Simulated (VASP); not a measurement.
# BP in VASP: single point with r2SCAN+rVV10

Aim: the single point of BP with r2SCAN+rVV10.

All numbers are computed with VASP 6.6.1; they aren't measurements. Logs are shortened: lines on timing, memory, paths and dates and some standing lists are left out, and cuts for length are marked.

**1. The cell of the first run**

The cell holds a slab with vacuum, 2 atoms: a = 3.249 Å, b = 3.249 Å, c = 22.800 Å, α = 90.00°, β = 90.00°, γ = 120.00°.

**2. Single point, r2SCAN+rVV10**

Contents of POSCAR:

```
BP
1.0
    3.2489531459      0.0000000000      0.0000000000
   -1.6244765729      2.8136759601      0.0000000000
    0.0000000000      0.0000000000     22.8000000000
B P
1 1
Direct
    0.3333333333      0.6666666667      0.3191925623
    0.6666666667      0.3333333333      0.3190206406
```

Contents of INCAR.step1:

```
SYSTEM = BP
  PREC = Accurate
  ENCUT = 460
  ISMEAR = 0
  SIGMA = 0.04
  LREAL = .FALSE.
  LASPH = .TRUE.
  NELM = 120
  LDIPOL = .TRUE.
  IDIPOL = 3
  DIPOL = 0.5 0.5 0.319
  NBANDS = 11
  GGA = PE
  ALGO = Normal
  EDIFF = 1E-5
  LWAVE = .TRUE.
  LCHARG = .FALSE.
  GGA_COMPAT = .FALSE.
  NELMDL = -8
```

Contents of INCAR.step2:

```
SYSTEM = BP
  PREC = Accurate
  ENCUT = 460
  EDIFF = 1E-6
  ISMEAR = 0
  SIGMA = 0.04
  LREAL = .FALSE.
  LASPH = .TRUE.
  NELM = 120
  ALGO = Normal
  ISIF = 2
  LWAVE = .FALSE.
  LCHARG = .FALSE.
  LDIPOL = .TRUE.
  IDIPOL = 3
  DIPOL = 0.5 0.5 0.319
  METAGGA = R2SCAN
  LMIXTAU = .TRUE.
  LUSE_VDW = .TRUE.
  IVDW_NL = 2
  BPARAM = 11.95
  CPARAM = 0.0093
  NBANDS = 11
  ISTART = 1
  GGA_COMPAT = .FALSE.
```

Contents of KPOINTS:

```
Automatic mesh
0
G
  12 12 1
  0 0 0
```

Potentials or basis: VASP PAW PBE potentials, release 64 (B, P).

The run is started by

```sh
> cat potpaw_PBE.64/B/POTCAR potpaw_PBE.64/P/POTCAR > POTCAR
> cp INCAR.step1 INCAR
> mpirun -np 1 vasp_std > vasp.out
> cp INCAR.step2 INCAR
> mpirun -np 1 vasp_std > vasp.out
```

OUTCAR:

```text
SYSTEM = BP
   PREC = Accurate
   ENCUT = 460
   EDIFF = 1E-6
   ISMEAR = 0
   LREAL = .FALSE.
   LASPH = .TRUE.
   NELM = 120
   ISIF = 2
   METAGGA = R2SCAN
   IVDW_NL = 2
   BPARAM = 11.95
   ISTART = 1

 ion  position               nearest neighbor table
   1  0.333  0.667  0.319-   2 1.88   2 1.88   2 1.88
   2  0.667  0.333  0.319-   1 1.88   1 1.88   1 1.88

  LATTYP: Found a hexagonal cell.
 ALAT       =     3.2489531459
 C/A-ratio  =     7.0176450617

  Lattice vectors:

 A1 = (   3.2489531459,   0.0000000000,   0.0000000000)
 A2 = (  -1.6244765729,   2.8136759601,   0.0000000000)
 A3 = (   0.0000000000,   0.0000000000,  22.8000000000)

Analysis of symmetry for initial positions (statically):
=====================================================================
 Subroutine PRICEL returns:
 Original cell was already a primitive cell.

 Routine SETGRP: Setting up the symmetry group for a
 hexagonal supercell.

 Subroutine GETGRP returns: Found  6 space group operations
 (whereof  6 operations were pure point group operations)
 out of a pool of 24 trial point group operations.

The static configuration has the point symmetry C_3v.

Analysis of symmetry for dynamics (positions and initial velocities):
=====================================================================
 Subroutine PRICEL returns:
 Original cell was already a primitive cell.

 Routine SETGRP: Setting up the symmetry group for a
 hexagonal supercell.

 Subroutine GETGRP returns: Found  6 space group operations
 (whereof  6 operations were pure point group operations)
 out of a pool of 24 trial point group operations.

The dynamic configuration has the point symmetry C_3v.

 Subroutine INISYM returns: Found  6 space group operations
 (whereof  6 operations are pure point group operations),
 and found     1 'primitive' translations

----------------------------------------------------------------------------------------

                                     Primitive cell

  volume of cell :     208.4262

  direct lattice vectors                    reciprocal lattice vectors
     3.248953146  0.000000000  0.000000000     0.307791450  0.177703477  0.000000000
    -1.624476573  2.813675960  0.000000000     0.000000000  0.355406953  0.000000000
     0.000000000  0.000000000 22.800000000     0.000000000  0.000000000  0.043859649

  length of vectors
     3.248953146  3.248953146 22.800000000     0.355406953  0.355406953  0.043859649

  position of ions in fractional coordinates (direct lattice)
     0.333333333  0.666666667  0.319192562
     0.666666667  0.333333333  0.319020641

  ion indices of the primitive-cell ions
   primitive index   ion index
                 1           1
                 2           2

----------------------------------------------------------------------------------------

 KPOINTS: Automatic mesh

Automatic generation of k-mesh.
 Grid dimensions read from file:
 generate k-points for:   12   12    1

 Generating k-lattice:

  Cartesian coordinates                     Fractional coordinates (reciprocal lattice)
     0.025649288  0.014808623  0.000000000     0.083333333  0.000000000  0.000000000
     0.000000000  0.029617246  0.000000000     0.000000000  0.083333333  0.000000000
     0.000000000  0.000000000  0.043859649     0.000000000  0.000000000  1.000000000

  Length of vectors
     0.029617246  0.029617246  0.043859649

  Shift w.r.t. Gamma in fractional coordinates (k-lattice)
     0.000000000  0.000000000  0.000000000

 Subroutine IBZKPT returns following result:
 ===========================================

 Found     19 irreducible k-points:

 Following reciprocal coordinates:
            Coordinates               Weight
  0.000000  0.000000  0.000000      1.000000
  0.083333 -0.000000  0.000000      6.000000
  0.166667 -0.000000  0.000000      6.000000
  0.250000  0.000000  0.000000      6.000000
  0.333333  0.000000  0.000000      6.000000
  0.416667  0.000000  0.000000      6.000000
[... 11 lines left out ...]
  0.333333  0.250000  0.000000     12.000000
  0.333333  0.333333  0.000000      2.000000
   k-points           NKPTS =     19   k-points in BZ     NKDIM =     19   number of bands    NBANDS=     11
   number of dos      NEDOS =    301   number of ions     NIONS =      2
   total plane-waves  NPLWV =  92160
   dimension x,y,z NGX =    24 NGY =   24 NGZ =  160
   dimension x,y,z NGXF=    48 NGYF=   48 NGZF=  320
   ions per type =               1   1
   NGX,Y,Z   is equivalent  to a cutoff of  12.28, 12.28, 11.67 a.u.
   NGXF,Y,Z  is equivalent  to a cutoff of  24.56, 24.56, 23.33 a.u.
 SYSTEM =  BP
   PREC   = accura    normal or accurate (medium, high low for compatibility)
   ISTART =      1    job   : 0-new  1-cont  2-samecut
   ICHARG =      0    charge: 1-file 2-atom 10-const
   ISPIN  =      1    spin polarized calculation?
   LNONCOLLINEAR =      F non collinear calculations
   LSORBIT =      F    spin-orbit coupling
   LASPH  =      T    aspherical Exc in radial PAW
   ENCUT  =  460.0 eV  33.81 Ry    5.81 a.u.   5.68  5.68 39.87*2*pi/ulx,y,z
   NELM   =    120;   NELMIN=  2; NELMDL=  0     # of ELM steps
   EDIFF  = 0.1E-05   stopping-criterion for ELM
   LREAL  =      F    real-space projection
   EDIFFG = 0.1E-04   stopping-criterion for IOM
   NSW    =      0    number of steps for IOM
   IBRION =     -1    ionic relax: 0-MD 1-quasi-New 2-CG
   NFREE  =      0    steps in history (QN), initial steepest desc. (CG)
   ISIF   =      2    stress and relaxation
   ISYM   =      2    0-nonsym 1-usesym 2-fastsym
   POTIM  = 0.5000    time-step for ionic-motion
   TEBEG  =    0.0;   TEEND  =   0.0 temperature during run
   PSTRESS=    0.0 pullay stress
   NELECT =       8.0000    total number of electrons
   NUPDOWN=      -1.0000    fix difference up-down
   EMIN   =  10.00;   EMAX   =-10.00  energy-range for DOS
   EFERMI =   0.00;   METHOD = LEGACY
   ISMEAR =     0;   SIGMA  =   0.04  broadening in eV -4-tet -1-fermi 0-gaus
   EFERMI_NEDOS =   21; number of points for ismear=-14 and -15
   IALGO  =     38    algorithm
   IMIX   =      4    mixing-type and parameters
     AMIX     =   0.40;   BMIX     =  1.00
     AMIX_MAG =   1.60;   BMIX_MAG =  1.00
  volume/ion in A,a.u.               =     104.21       703.26
  Fermi-wavevector in a.u.,A,eV,Ry     =   0.552231  1.043565  4.149219  0.304959
  Thomas-Fermi vector in A             =   1.584580
   LORBIT       =      0    0 simple, 1 ext, 2 COOP (PROOUT), +10 PAW based schemes
   METAGGA = R2SCAN    functional components
   LHFCALC =     F    Hartree Fock is set to
   AEXX    =    0.0000 exact exchange contribution
   IVDW_NL    =     2    kernel type
   BPARAM     =11.9500
   IVDW    =     0    specifies the selected vdW correction
   LEPSILON=     F    determine dielectric tensor
   LRPA    =     F    only Hartree local field effects (RPA)
 non-spin polarized calculation
 Gauss-broadening in eV      SIGMA  =   0.04
  energy-cutoff  :      460.00
  volume of cell :      208.43
 maximum number of plane-waves:      4699
 NGX is ok and might be reduce to    24
   NGX = 11   NGY = 11   NGZ = 79

 dipolmoment           0.000000      0.000000      0.000001 electrons x Angstroem

 number of electron       7.9999999 magnetization

 dipolmoment           0.000000      0.000000     -0.000001 electrons x Angstroem

 Free energy of the ion-electron system (eV)
  ---------------------------------------------------
  ext. energy  EPLUGINS =         0.00000000
  ---------------------------------------------------
  free energy    TOTEN  =       -16.19017152 eV

  energy without entropy =      -16.19017152  energy(sigma->0) =      -16.19017152

 E-fermi :  -3.7363     XC(G=0):  -1.8357

 val. band max:       -3.9334497563   @ k =   0.3333   0.3333   0.0000
 cond. band min:      -2.7860314075   @ k =   0.3333   0.3333   0.0000
 fundamental gap:      1.1474183487
 Fermi energy:        -3.7363065589

 k-point     1 :       0.0000    0.0000    0.0000
  band No.  band energies     occupation
      1     -18.1475      2.00000
      2      -8.1344      2.00000
      3      -5.6899      2.00000
      4      -5.6899      2.00000
      5       0.2687      0.00000
      6       0.9709      0.00000
      7       0.9709      0.00000
      8       1.4162      0.00000
      9       1.5549      0.00000
     10       1.8620      0.00000
     11       2.3729      0.00000

 k-point     2 :       0.0833   -0.0000    0.0000
  band No.  band energies     occupation
      1     -18.0383      2.00000
      2      -8.0160      2.00000
      3      -6.2503      2.00000
      4      -5.8971      2.00000
      5       0.3728      0.00000
      6       0.8104      0.00000
      7       1.4128      0.00000
      8       1.5467      0.00000
      9       1.7034      0.00000
     10       2.3451      0.00000
     11       2.5032      0.00000

 k-point     3 :       0.1667   -0.0000    0.0000
  band No.  band energies     occupation
      1     -17.7138      2.00000
      2      -7.6636      2.00000
      3      -7.5636      2.00000
      4      -6.3778      2.00000
      5       0.2759      0.00000
      6       0.8804      0.00000
      7       1.9363      0.00000
      8       2.1035      0.00000
      9       2.5927      0.00000
     10       2.8877      0.00000
     11       3.0181      0.00000

 k-point     4 :       0.2500    0.0000    0.0000
  band No.  band energies     occupation
      1     -17.1850      2.00000
      2      -9.1287      2.00000
      3      -7.0885      2.00000
      4      -6.9063      2.00000
      5      -0.1608      0.00000
      6       1.4947      0.00000
      7       1.5628      0.00000
      8       2.5987      0.00000
      9       2.7627      0.00000
     10       3.5487      0.00000
     11       3.6969      0.00000

 k-point     5 :       0.3333    0.0000    0.0000
  band No.  band energies     occupation
      1     -16.4825      2.00000
      2     -10.6689      2.00000
      3      -7.3438      2.00000
      4      -6.3209      2.00000
      5      -0.5450      0.00000
      6      -0.1044      0.00000
      7       2.3807      0.00000
      8       3.5028      0.00000
      9       3.6836      0.00000
     10       4.4530      0.00000
     11       4.6031      0.00000
[... 141 lines left out ...]
 k-point    16 :       0.4167    0.1667    0.0000
  band No.  band energies     occupation
      1     -15.0072      2.00000
      2     -12.4177      2.00000
      3      -9.0835      2.00000
      4      -4.6210      2.00000
      5      -2.3156      0.00000
      6       1.1692      0.00000
      7       4.0700      0.00000
      8       4.6033      0.00000
      9       5.6563      0.00000
     10       6.5402      0.00000
     11       6.6663      0.00000

 k-point    17 :       0.2500    0.2500    0.0000
  band No.  band energies     occupation
      1     -15.4798      2.00000
      2     -11.4840      2.00000
      3      -9.4448      2.00000
      4      -5.1849      2.00000
      5      -1.4441      0.00000
      6       2.5558      0.00000
      7       3.6120      0.00000
      8       3.7064      0.00000
      9       4.3233      0.00000
     10       5.1317      0.00000
     11       5.1425      0.00000

 k-point    18 :       0.3333    0.2500    0.0000
  band No.  band energies     occupation
      1     -14.8583      2.00000
      2     -12.1656      2.00000
      3      -9.9097      2.00000
      4      -4.3960      2.00000
      5      -2.3581      0.00000
      6       2.8661      0.00000
      7       3.2382      0.00000
      8       4.5555      0.00000
      9       5.6133      0.00000
     10       6.3716      0.00000
     11       6.4509      0.00000

 k-point    19 :       0.3333    0.3333    0.0000
  band No.  band energies     occupation
      1     -14.5890      2.00000
      2     -12.2747      2.00000
      3     -10.3198      2.00000
      4      -3.9334      2.00000
      5      -2.7860      0.00000
      6       2.8725      0.00000
      7       3.7456      0.00000
      8       4.9917      0.00000
      9       6.1032      0.00000
     10       7.1365      0.00000
     11       7.2934      0.00000

------------------------ aborting loop because EDIFF is reached ----------------------------------------

 vacuum level on the upper side and lower side of the slab       (xc-potential included)         0.019         0.027

  FORCE on cell =-STRESS in cart. coord.  units (eV):
  Direction    XX          YY          ZZ          XY          YZ          ZX
  --------------------------------------------------------------------------------------
  -------------------------------------------------------------------------------------
  Total       -1.5938233     -1.5938233     -0.0093908     -0.0000000      0.0000000      0.0000000
  in kB      -12.2517573    -12.2517573     -0.0721869     -0.0000000      0.0000000      0.0000000
  external PRESSURE =      -8.1919005 kB  Pullay stress =       0.0000000 kB

 VOLUME and BASIS-vectors are now :
 -----------------------------------------------------------------------------
  energy-cutoff  :      460.00
  volume of cell :      208.43
      direct lattice vectors                 reciprocal lattice vectors
     3.248953146  0.000000000  0.000000000     0.307791450  0.177703477  0.000000000
    -1.624476573  2.813675960  0.000000000     0.000000000  0.355406953  0.000000000
     0.000000000  0.000000000 22.800000000     0.000000000  0.000000000  0.043859649

 POSITION                                       TOTAL-FORCE (eV/Angst)
 -----------------------------------------------------------------------------------
     -0.00000      1.87578      7.27759         0.000000      0.000000     -0.011992
      1.62448      0.93789      7.27367        -0.000000      0.000000      0.011992
 -----------------------------------------------------------------------------------
    total drift:                                0.000001      0.000000      0.000091

  FREE ENERGIE OF THE ION-ELECTRON SYSTEM (eV)
  ---------------------------------------------------
  free  energy   TOTEN  =       -16.1901715175 eV

  energy  without entropy=      -16.1901715175  energy(sigma->0) =      -16.19017152

 vacuum level on the upper side and lower side of the slab         1.438         1.441
```

Run time: 6.7 min. Hardware: 1 thread of Intel Xeon 8481C, shared host; peak memory 0.65 GiB.

Results:

| Item | Value |
| --- | --- |
| Free energy | -16.1902 eV |
| Largest force | 0.012 eV/Å |
| Band gap on the k mesh | 1.15 eV |

Forces in eV/Å, atoms in the order of the input:
```
B    0.000  0.000 -0.012
P    0.000  0.000  0.012
```

Caveat: the PAW data sets were made with another functional, which shifts forces and pressure a little.
